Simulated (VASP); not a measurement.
# Sr: single point with LDA

Sr:

```xyz
2
Lattice="4.2956 0.0000 0.0000 -2.1478 3.7201 0.0000 0.0000 0.0000 7.0264" Properties=species:S:1:pos:R:3 pbc="T T T"
Sr    0.0000    2.4801    1.7566
Sr    2.1478    1.2400    5.2698
```

This isn't the form of Sr at room conditions, which is fcc.

```yaml
Program: VASP 6.6.1
Task: single point
Functional: LDA
Potentials_or_basis: VASP PAW LDA potentials, release 64 (Sr_sv)
Cutoff: 520 eV
k_mesh: 10 × 10 × 5
Occupations: fermi-dirac, width 0.08 eV
Spin: no spin polarisation
Dipole_correction: no
Further_INCAR_settings: ALGO = Normal; EDIFF = 1e-06; NBANDS = 17
```

The pressure is -1.5 GPa. The band gap on the k mesh is zero (bands 10 and 11 overlap by 0.12 eV).

Levels at points of the mesh, in eV from the Fermi level:
```csv
k point,band 8,band 9,band 10,band 11,band 12,band 13
"(0.00, 0.00, 0.00)",-18.48,-3.64,-1.18,0.09,2.17,2.19
"(0.50, 0.00, 0.00)",-18.51,-1.15,-0.53,0.07,0.23,1.27
```

It took 35 s on 1 thread of AMD EPYC 9R45 96-Core Processor (Zen 5) (shared host), peak memory 0.19 GiB.
